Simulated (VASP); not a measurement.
Set up this calculation in VASP 6.6.1, as the native input.

- Task: relaxation of shape and atoms at fixed volume
- Functional: PBEsol
- Potentials or basis: VASP PAW PBE potentials, release 64 (Li_sv)
- Cutoff: 600 eV
- k mesh: 14 × 14 × 8
- Occupations: fermi-dirac, width 0.1 eV
- Spin: no spin polarisation
- Dipole correction: no
- Further INCAR settings: ALGO = Normal; EDIFF = 1e-06; IBRION = 2; EDIFFG = -0.005; NSW = 50; ISIF = 4

The structure of Li lies in POSCAR:

```
Li
1.0
    2.9300076499      0.0000000000      0.0000000000
   -1.4650038249      2.5374610581      0.0000000000
    0.0000000000      0.0000000000      4.7898926357
Li
2
Direct
    0.3333333333      0.6666666667      0.2500000000
    0.6666666667      0.3333333333      0.7500000000
```

This isn't the form of Li at room conditions, which is bcc.

One way to write it, as run:

INCAR

```
PREC = Accurate
ENCUT = 600
EDIFF = 1E-6
ISMEAR = -1
SIGMA = 0.1
LREAL = F
LASPH = T
NELM = 80
ALGO = Normal
ISIF = 4
LWAVE = F
LCHARG = F
GGA = PS
IBRION = 2
NSW = 50
EDIFFG = -0.005
```

KPOINTS

```
regular mesh
0
Gamma
  14 14 8
```

Potentials or basis: VASP PAW PBE potentials, release 64 (Li_sv).

Launch:

```bash
$ cat potpaw_PBE.64/Li_sv/POTCAR > POTCAR
$ mpirun -np 1 vasp_std > vasp.out
```

It gave:

The pressure after relaxing is 2.0 GPa and the band gap on the k mesh is zero (bands 3 and 4 overlap by 4.59 eV).

Caveat: the cutoff is under 1.25 times the usual one of these potentials, so pressure, stress and relaxed cells hold a basis-set (Pulay) error; the PAW data sets were made with another functional, which shifts forces and pressure a little.

It took 11 s on 1 thread of Intel Xeon 8481C, with other jobs on the host, peak memory 0.17 GiB.
